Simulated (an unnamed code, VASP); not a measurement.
**ZnClF: VASP beside the unnamed code**

```
Zn F Cl
1.0
     3.35272    0.00000    0.00000
    -1.67636    2.90354    0.00000
     0.00000    0.00000   28.34942
Zn F Cl
1 1 1
Direct
  0.00000 0.00000 0.32354
  0.33333 0.66667 0.35519
  0.66667 0.33333 0.27368
```

Alike in both runs: task single point; functional PBE; k mesh 12 × 12 × 1; occupations fermi-dirac, width 0.02 eV; no spin polarisation.

|  | VASP | unnamed code |
| --- | --- | --- |
| version | VASP 6.6.1 | unnamed code |
| potentials or method | VASP PAW PBE potentials, release 64 (Zn, F, Cl) | plane waves, PAW |
| plane-wave cutoff (eV) | 520 | 420 |
| valence electrons in the cell | 26 | 26 |

```csv
,VASP,unnamed code,unnamed code less VASP
gap on the k mesh at the Fermi level (eV),3.49,3.51,+0.016
rms of the force components (eV/Å),0.142,0.128,-0.0140
```

Atom by atom the forces differ by 0.014 eV/Å (rms over components).

How long it took:

|  | VASP | unnamed code |
| --- | --- | --- |
| wall time | not given | 2.6 s |
| run on | 1 core | 4 threads |
| processor | Intel Xeon Platinum 8259CL (Skylake/Cascade Lake) | Intel Xeon 6975P-C (Granite Rapids) |
| launch command | `mpirun -np 1 vasp_std > vasp.out` | `dft run input.yaml --threads 4 --pin off --max-ram 5529MiB --backend cpu --events-out ev --progress --plain --runs-dir out` |

Each time is that of a single run on a shared host, so it is rough. A time includes anything else that the run computed. The unnamed code was a development build.
